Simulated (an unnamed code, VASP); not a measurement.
# TiIn2: VASP beside the unnamed code

```
CELL_PARAMETERS angstrom
0.00000 3.33279 3.33279
3.33279 0.00000 3.33279
3.33279 3.33279 0.00000
ATOMIC_POSITIONS crystal
Ti 0.50000 0.50000 0.50000
In 0.25000 0.25000 0.25000
In 0.75000 0.75000 0.75000
```

Alike in both runs: task single point; functional PBE; k mesh 12 × 12 × 12; occupations gaussian, width 0.1 eV; no spin polarisation.

|  | VASP | unnamed code |
| --- | --- | --- |
| version | VASP 6.6.1 | unnamed code |
| potentials or method | VASP PAW PBE potentials, release 64 (Ti_sv, In_d) | scalar-relativistic, plane waves, PAW |
| plane-wave cutoff (eV) | 500 | 420 |
| valence electrons in the cell | 38 | 38 |

|  | VASP | unnamed code | unnamed code less VASP |
| --- | --- | --- | --- |
| gap on the k mesh at the Fermi level (eV) | none | none | - |
| pressure (GPa) | 0.0 | 0.0 | +0.03 |

A gap of «none» marks a metal or a gap that the smearing closes. With one functional, cell and mesh, what is left measures potentials, basis and numerics.

Run times:

- unnamed code: 23 s of wall time on 1 thread of an Intel Xeon Platinum 8175M (Skylake/Cascade Lake), started by `dft run input.yaml --threads 1 --pin off --max-ram 2560MiB --backend cpu --events-out ev --progress --plain --runs-dir out`.

Each time is that of a single run on a host shared with other jobs, which can slow it. A time includes anything else that the run computed. The unnamed code was a development build. These times show the scale of the cost.
